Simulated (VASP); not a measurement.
# Co (P-1) in VASP: further runs

Runs on Co. Level: PBE. Tasks: single point.

Everything below comes from runs of VASP 6.6.1. Logs are shortened: lines on timing, memory, paths and dates and some standing lists are left out, and cuts for length are marked.

## (1) The cell of the first run

The typed cell holds 1 atom: a = 2.425 Å, b = 2.437 Å, c = 2.401 Å, α = 107.69°, β = 110.08°, γ = 109.82°.

## (2) Single point, PBE, collinear spin, ferromagnetic start

INCAR reads:

```
SYSTEM = Co
ALGO = Normal ; EDIFF = 1E-6
ENCUT = 690 ; GGA = PE
GGA_COMPAT = .False. ; ISIF = 2
ISMEAR = -1 ; ISPIN = 2
LASPH = .True. ; LCHARG = .False.
LMAXMIX = 4 ; LORBIT = 11
LREAL = .False. ; LWAVE = .False.
MAGMOM = 2 ; NBANDS = 18
NELM = 200 ; PREC = Accurate
SIGMA = 0.1
```

KPOINTS reads:

```
k-points
0
Gamma
  10 9 10
  0 0 0
```

POSCAR reads:

```
Co
1.0
   -1.4145745000      1.3929095500      1.3921574700
    1.4429802800     -1.3751271500      1.4027808400
    1.4112696000      1.3718222500     -1.3743750600
Co
1
Direct
    0.0000000000      0.0000000000      0.0000000000
```

Potentials or basis: VASP PAW PBE potentials, release 64 (Co_sv).

On the command line:

```bash
> cat potpaw_PBE.64/Co_sv/POTCAR > POTCAR
> mpirun -np 1 vasp_std > vasp.out
```

OUTCAR:

```text
SYSTEM = Co
   EDIFF = 1E-6
   ENCUT = 690
   GGA = PE
   ISIF = 2
   ISMEAR = -1
   ISPIN = 2
   LASPH = .True.
   LORBIT = 11
   LREAL = .False.
   NELM = 200
   PREC = Accurate

 ion  position               nearest neighbor table
   1  0.000  0.000  0.000-

  LATTYP: Found a triclinic cell.
 ALAT       =     6.1639271409
 B/A-ratio  =     0.6337387412
 C/A-ratio  =     0.3933743782
 COS(alpha) =     0.0005142480
 COS(beta)  =     0.2599597309
 COS(gamma) =     0.9471042428

  Lattice vectors:

 A1 = (  -0.0350155800,   5.5116812000,  -2.7593734900)
 A2 = (  -0.0317106800,   2.7469494000,  -2.7771559000)
 A3 = (  -1.4145745000,   1.3929095500,   1.3921574700)

Analysis of symmetry for initial positions (statically):
=====================================================================
 Subroutine PRICEL returns:
 Original cell was already a primitive cell.

 Routine SETGRP: Setting up the symmetry group for a
 triclinic supercell.

 Subroutine GETGRP returns: Found  2 space group operations
 (whereof  2 operations were pure point group operations)
 out of a pool of  2 trial point group operations.

The static configuration has the point symmetry S_2 .

Analysis of symmetry for dynamics (positions and initial velocities):
=====================================================================
 Subroutine PRICEL returns:
 Original cell was already a primitive cell.

 Routine SETGRP: Setting up the symmetry group for a
 triclinic supercell.

 Subroutine GETGRP returns: Found  2 space group operations
 (whereof  2 operations were pure point group operations)
 out of a pool of  2 trial point group operations.

The dynamic configuration has the point symmetry S_2 .

Analysis of structural, dynamic, and magnetic symmetry:
=====================================================================
 Subroutine PRICEL returns:
 Original cell was already a primitive cell.

 Routine SETGRP: Setting up the symmetry group for a
 triclinic supercell.

 Subroutine GETGRP returns: Found  2 space group operations
 (whereof  2 operations were pure point group operations)
 out of a pool of  2 trial point group operations.

The overall configuration has the point symmetry S_2 .

 Subroutine INISYM returns: Found  2 space group operations
 (whereof  2 operations are pure point group operations),
 and found     1 'primitive' translations

----------------------------------------------------------------------------------------

                                     Primitive cell

  volume of cell :      11.0262

  direct lattice vectors                    reciprocal lattice vectors
    -1.414574500  1.392909550  1.392157470    -0.003122163  0.359408250  0.355534697
     1.442980280 -1.375127150  1.402780840     0.346826794 -0.001864074  0.354276607
     1.411269600  1.371822250 -1.374375060     0.350832501  0.362155868 -0.005869779

  length of vectors
     2.424731006  2.437408635  2.400517647     0.505558067  0.495786461  0.504256652

  position of ions in fractional coordinates (direct lattice)
     0.000000000  0.000000000  0.000000000

  ion indices of the primitive-cell ions
   primitive index   ion index
                 1           1

----------------------------------------------------------------------------------------

 KPOINTS: k-points

Automatic generation of k-mesh.
 Grid dimensions read from file:
 generate k-points for:   10    9   10

 Generating k-lattice:

  Cartesian coordinates                     Fractional coordinates (reciprocal lattice)
    -0.000312216  0.035940825  0.035553470     0.100000000  0.000000000 -0.000000000
     0.038536310 -0.000207119  0.039364067     0.000000000  0.111111111  0.000000000
     0.035083250  0.036215587 -0.000586978     0.000000000 -0.000000000  0.100000000

  Length of vectors
     0.050555807  0.055087385  0.050425665

  Shift w.r.t. Gamma in fractional coordinates (k-lattice)
     0.000000000  0.000000000  0.000000000

 Subroutine IBZKPT returns following result:
 ===========================================

 Found    452 irreducible k-points:

 Following reciprocal coordinates:
            Coordinates               Weight
  0.000000  0.000000  0.000000      1.000000
  0.100000  0.000000  0.000000      2.000000
  0.200000  0.000000  0.000000      2.000000
  0.300000  0.000000  0.000000      2.000000
  0.400000  0.000000  0.000000      2.000000
  0.500000  0.000000  0.000000      1.000000
[... 16 lines left out ...]
 -0.400000  0.222222  0.000000      2.000000
 -0.300000  0.222222 -0.000000      2.000000
 [... further k-points ...]
   k-points           NKPTS =    452   k-points in BZ     NKDIM =    452   number of bands    NBANDS=     18
   number of dos      NEDOS =    301   number of ions     NIONS =      1
   total plane-waves  NPLWV =  13824
   dimension x,y,z NGX =    24 NGY =   24 NGZ =   24
   dimension x,y,z NGXF=    48 NGYF=   48 NGZF=   48
   ions per type =               1
   NGX,Y,Z   is equivalent  to a cutoff of  16.46, 16.37, 16.62 a.u.
   NGXF,Y,Z  is equivalent  to a cutoff of  32.91, 32.74, 33.24 a.u.
 SYSTEM =  Co
   PREC   = accura    normal or accurate (medium, high low for compatibility)
   ISTART =      0    job   : 0-new  1-cont  2-samecut
   ICHARG =      2    charge: 1-file 2-atom 10-const
   ISPIN  =      2    spin polarized calculation?
   LNONCOLLINEAR =      F non collinear calculations
   LSORBIT =      F    spin-orbit coupling
   LASPH  =      T    aspherical Exc in radial PAW
   ENCUT  =  690.0 eV  50.71 Ry    7.12 a.u.   5.19  5.22  5.14*2*pi/ulx,y,z
   NELM   =    200;   NELMIN=  2; NELMDL= -5     # of ELM steps
   EDIFF  = 0.1E-05   stopping-criterion for ELM
   LREAL  =      F    real-space projection
   EDIFFG = 0.1E-04   stopping-criterion for IOM
   NSW    =      0    number of steps for IOM
   IBRION =     -1    ionic relax: 0-MD 1-quasi-New 2-CG
   NFREE  =      0    steps in history (QN), initial steepest desc. (CG)
   ISIF   =      2    stress and relaxation
   ISYM   =      2    0-nonsym 1-usesym 2-fastsym
   POTIM  = 0.5000    time-step for ionic-motion
   TEBEG  =    0.0;   TEEND  =   0.0 temperature during run
   PSTRESS=    0.0 pullay stress
   NELECT =      17.0000    total number of electrons
   NUPDOWN=      -1.0000    fix difference up-down
   EMIN   =  10.00;   EMAX   =-10.00  energy-range for DOS
   EFERMI =   0.00;   METHOD = LEGACY
   ISMEAR =    -1;   SIGMA  =   0.10  broadening in eV -4-tet -1-fermi 0-gaus
   EFERMI_NEDOS =   21; number of points for ismear=-14 and -15
   IALGO  =     38    algorithm
   IMIX   =      4    mixing-type and parameters
     AMIX     =   0.40;   BMIX     =  1.00
     AMIX_MAG =   1.60;   BMIX_MAG =  1.00
  volume/ion in A,a.u.               =      11.03        74.41
  Fermi-wavevector in a.u.,A,eV,Ry     =   1.891253  3.573949 48.665809  3.576836
  Thomas-Fermi vector in A             =   2.932437
   LORBIT       =     11    0 simple, 1 ext, 2 COOP (PROOUT), +10 PAW based schemes
   GGA     = PE    functional components
   LHFCALC =     F    Hartree Fock is set to
   AEXX    =    0.0000 exact exchange contribution
   IVDW    =     0    specifies the selected vdW correction
   LEPSILON=     F    determine dielectric tensor
   LRPA    =     F    only Hartree local field effects (RPA)
 spin polarized calculation
  energy-cutoff  :      690.00
  volume of cell :       11.03
 maximum number of plane-waves:       466
 NGX is ok and might be reduce to    24

 number of electron      16.9999997 magnetization       1.7779437

 Free energy of the ion-electron system (eV)
  ---------------------------------------------------
  ext. energy  EPLUGINS =         0.00000000
  ---------------------------------------------------
  free energy    TOTEN  =        -7.05522697 eV

  energy without entropy =       -7.00597936  energy(sigma->0) =       -7.03060317

 E-fermi :  12.1113     XC(G=0): -13.8069

 val. band max:       12.1095462514   @ k =  -0.3000   0.2222   0.1000
 cond. band min:      12.1122713605   @ k =   0.5000   0.3333   0.2000
 fundamental gap:      0.0027251091
 Fermi energy:        12.1112594040

 spin component 1

 k-point     1 :       0.0000    0.0000    0.0000
  band No.  band energies     occupation
      1     -84.4219      1.00000
      2     -47.5138      1.00000
      3     -47.4856      1.00000
      4     -47.4644      1.00000
      5       2.8363      1.00000
      6       8.9363      1.00000
[... 10 lines left out ...]
     17      43.7492      0.00000
     18      44.0171      0.00000

 k-point     2 :       0.1000    0.0000    0.0000
  band No.  band energies     occupation
      1     -84.4169      1.00000
      2     -47.5236      1.00000
      3     -47.5066      1.00000
      4     -47.4724      1.00000
      5       3.2495      1.00000
      6       8.8413      1.00000
[... 10 lines left out ...]
     17      44.2446      0.00000
     18      44.9949      0.00000

 k-point     3 :       0.2000    0.0000    0.0000
  band No.  band energies     occupation
      1     -84.4036      1.00000
      2     -47.5790      1.00000
      3     -47.5491      1.00000
      4     -47.4760      1.00000
      5       4.4028      1.00000
      6       8.5843      1.00000
[... 10 lines left out ...]
     17      46.2445      0.00000
     18      47.9523      0.00000

 k-point     4 :       0.3000    0.0000    0.0000
  band No.  band energies     occupation
      1     -84.3872      1.00000
      2     -47.6701      1.00000
      3     -47.5808      1.00000
      4     -47.4780      1.00000
      5       5.8488      1.00000
      6       8.2713      1.00000
[... 375 lines left out ...]
      4     -47.5107      1.00000
      5       7.3205      1.00000
      6       8.0621      1.00000
[... 10 lines left out ...]
     17      49.8014      0.00000
     18      52.2961      0.00000

 k-point    23 :      -0.4000    0.2222    0.0000
  band No.  band energies     occupation
      1     -84.3786      1.00000
      2     -47.7113      1.00000
      3     -47.5751      1.00000
      4     -47.5046      1.00000
      5       6.6569      1.00000
      6       8.2949      1.00000
[... 10 lines left out ...]
     17      47.9895      0.00000
     18      51.9724      0.00000

 k-point    24 :      -0.3000    0.2222   -0.0000
  band No.  band energies     occupation
      1     -84.3913      1.00000
      2     -47.6616      1.00000
      3     -47.5419      1.00000
      4     -47.4920      1.00000
      5       5.4712      1.00000
      6       8.5110      1.00000
[... 10 lines left out ...]
     17      47.9101      0.00000
     18      48.7520      0.00000

 [... further k-points ...]

 spin component 2

 k-point     1 :       0.0000    0.0000    0.0000
  band No.  band energies     occupation
      1     -82.1908      1.00000
      2     -45.3122      1.00000
      3     -45.2985      1.00000
      4     -45.2920      1.00000
      5       2.8925      1.00000
      6      10.4814      1.00000
[... 10 lines left out ...]
     17      44.1726      0.00000
     18      44.4286      0.00000

 k-point     2 :       0.1000    0.0000    0.0000
  band No.  band energies     occupation
      1     -82.1853      1.00000
      2     -45.3288      1.00000
      3     -45.3207      1.00000
      4     -45.2959      1.00000
      5       3.3078      1.00000
      6      10.3700      1.00000
[... 10 lines left out ...]
     17      44.3753      0.00000
     18      45.3327      0.00000

 k-point     3 :       0.2000    0.0000    0.0000
  band No.  band energies     occupation
      1     -82.1710      1.00000
      2     -45.4103      1.00000
      3     -45.3477      1.00000
      4     -45.2987      1.00000
      5       4.4847      1.00000
      6      10.0699      1.00000
[... 10 lines left out ...]
     17      46.4394      0.00000
     18      48.1422      0.00000

 k-point     4 :       0.3000    0.0000    0.0000
  band No.  band energies     occupation
      1     -82.1532      1.00000
      2     -45.5107      1.00000
      3     -45.3816      1.00000
      4     -45.3009      1.00000
      5       6.1245      1.00000
      6       9.7080      1.00000
[... 375 lines left out ...]
      4     -45.3276      1.00000
      5       8.2406      1.00000
      6       9.4654      1.00000
[... 10 lines left out ...]
     17      50.0670      0.00000
     18      52.7932      0.00000

 k-point    23 :      -0.4000    0.2222    0.0000
  band No.  band energies     occupation
      1     -82.1440      1.00000
      2     -45.5477      1.00000
      3     -45.3952      1.00000
      4     -45.3181      1.00000
      5       7.0496      1.00000
      6       9.8044      1.00000
[... 10 lines left out ...]
     17      48.2718      0.00000
     18      52.1835      0.00000

 k-point    24 :      -0.3000    0.2222   -0.0000
  band No.  band energies     occupation
      1     -82.1577      1.00000
      2     -45.4908      1.00000
      3     -45.3636      1.00000
      4     -45.3022      1.00000
      5       5.6315      1.00000
      6       9.9934      1.00000
[... 10 lines left out ...]
     17      48.0785      0.00000
     18      49.0304      0.00000

 [... further k-points ...]

------------------------ aborting loop because EDIFF is reached ----------------------------------------

  FORCE on cell =-STRESS in cart. coord.  units (eV):
  Direction    XX          YY          ZZ          XY          YZ          ZX
  --------------------------------------------------------------------------------------
  -------------------------------------------------------------------------------------
  Total        0.0769817      0.0689161      0.0534342      0.0450475     -0.1161309     -0.1999768
  in kB       11.1859649     10.0139760      7.7643460      6.5457020    -16.8745995    -29.0579793
  external PRESSURE =       9.6547623 kB  Pullay stress =       0.0000000 kB

 VOLUME and BASIS-vectors are now :
 -----------------------------------------------------------------------------
  energy-cutoff  :      690.00
  volume of cell :       11.03
      direct lattice vectors                 reciprocal lattice vectors
    -1.414574500  1.392909550  1.392157470    -0.003122163  0.359408250  0.355534697
     1.442980280 -1.375127150  1.402780840     0.346826794 -0.001864074  0.354276607
     1.411269600  1.371822250 -1.374375060     0.350832501  0.362155868 -0.005869779

 POSITION                                       TOTAL-FORCE (eV/Angst)
 -----------------------------------------------------------------------------------
      0.00000      0.00000      0.00000         0.000000      0.000000     -0.000000
 -----------------------------------------------------------------------------------
    total drift:                               -0.000000      0.000000      0.000000

  FREE ENERGIE OF THE ION-ELECTRON SYSTEM (eV)
  ---------------------------------------------------
  free  energy   TOTEN  =        -7.0552269685 eV

  energy  without entropy=       -7.0059793642  energy(sigma->0) =       -7.03060317

 total charge

# of ion       s       p       d       tot
------------------------------------------
    1        2.245   6.121   6.672  15.038

 magnetization (x)

# of ion       s       p       d       tot
------------------------------------------
    1        0.002  -0.010   1.835   1.828
```

Run time: 4 min. Hardware: 1 thread of AMD EPYC 7R13 (Zen 3), shared host; peak memory 0.27 GiB.

Results:

| Quantity | Value |
| --- | --- |
| Free energy | -7.0552 eV |
| Pressure | 1.0 GPa |
| Net moment | 1.78 μB per cell |
| Site moments | Co +1.83 μB |
| Valence electrons inside the program's atomic spheres | Co 15.04 |

## (3) Single point, PBE, collinear spin, ferromagnetic start

INCAR reads:

```
SYSTEM = Co
PREC = Accurate ; ENCUT = 690
EDIFF = 1E-6 ; ISMEAR = -1
SIGMA = 0.05 ; LREAL = .False.
LASPH = .True. ; NELM = 200
ALGO = Normal ; ISIF = 2
LWAVE = .False. ; LCHARG = .False.
ISPIN = 2 ; MAGMOM = 2.5
LORBIT = 11 ; NUPDOWN = 2.5
LMAXMIX = 4 ; GGA = PE
NBANDS = 18 ; GGA_COMPAT = .False.
```

KPOINTS reads:

```
regular mesh
0
Gamma
  11 11 11
  0 0 0
```

POSCAR is that of step 2.

Potentials or basis: VASP PAW PBE potentials, release 64 (Co_sv).

On the command line:

```bash
> cat potpaw_PBE.64/Co_sv/POTCAR > POTCAR
> mpirun -np 1 vasp_std > vasp.out
```

It took 5.3 min on 1 thread of Intel Xeon Platinum 8259CL at 2.50GHz (Skylake/Cascade Lake), shared host; peak memory 0.38 GiB.

It converged, with:

- Free energy: -6.5542 eV
- Pressure: 16.6 GPa
- Net moment: 2.50 μB per cell
- Site moments: Co +2.37 μB
- Valence electrons inside the program's atomic spheres: Co 14.97

Stress tensor (GPa, compression positive):
```
13.93  0.42 -3.22
 0.42 18.91 -1.88
-3.22 -1.88 17.07
```

Caveat: the cell stands under pressure; the total moment is fixed, so each spin has its own Fermi level and the state may be an excited one.

## (4) Single point, PBE, collinear spin, ferromagnetic start

INCAR reads:

```
SYSTEM = Co
PREC = Accurate
ENCUT = 690
EDIFF = 1E-6
ISMEAR = -1
SIGMA = 0.05
LREAL = .FALSE.
LASPH = .TRUE.
NELM = 200
ALGO = Normal
ISIF = 2
LWAVE = .FALSE.
LCHARG = .FALSE.
ISPIN = 2
MAGMOM = 0.5
LORBIT = 11
NUPDOWN = 0.5
LMAXMIX = 4
GGA = PE
NBANDS = 18
GGA_COMPAT = .FALSE.
```

KPOINTS reads:

```
Automatic mesh
0
G
  11 11 11
  0 0 0
```

POSCAR is that of step 3.

On the command line:

```bash
> cat potpaw_PBE.64/Co_sv/POTCAR > POTCAR
> mpirun -np 1 vasp_std > vasp.out
```

Wall time 2.1 min (1 thread of Intel Xeon 6975P-C (Granite Rapids), shared host); peak memory 0.38 GiB.

The run converged. Its results:

* Free energy: -6.7396 eV
* Pressure: -10.4 GPa
* Net moment: 0.50 μB per cell
* Site moments: Co +0.54 μB
* Valence electrons inside the program's atomic spheres: Co 15.06

Stress tensor (GPa, compression positive):
```
 -7.41   0.44  -3.35
  0.44 -12.53  -1.94
 -3.35  -1.94 -11.30
```

Caveat: the stress differs along the axes, from -13 to -7 GPa; the total moment is fixed, so each spin has its own Fermi level and the state may be an excited one.

(Continued in part 2 of 2.)
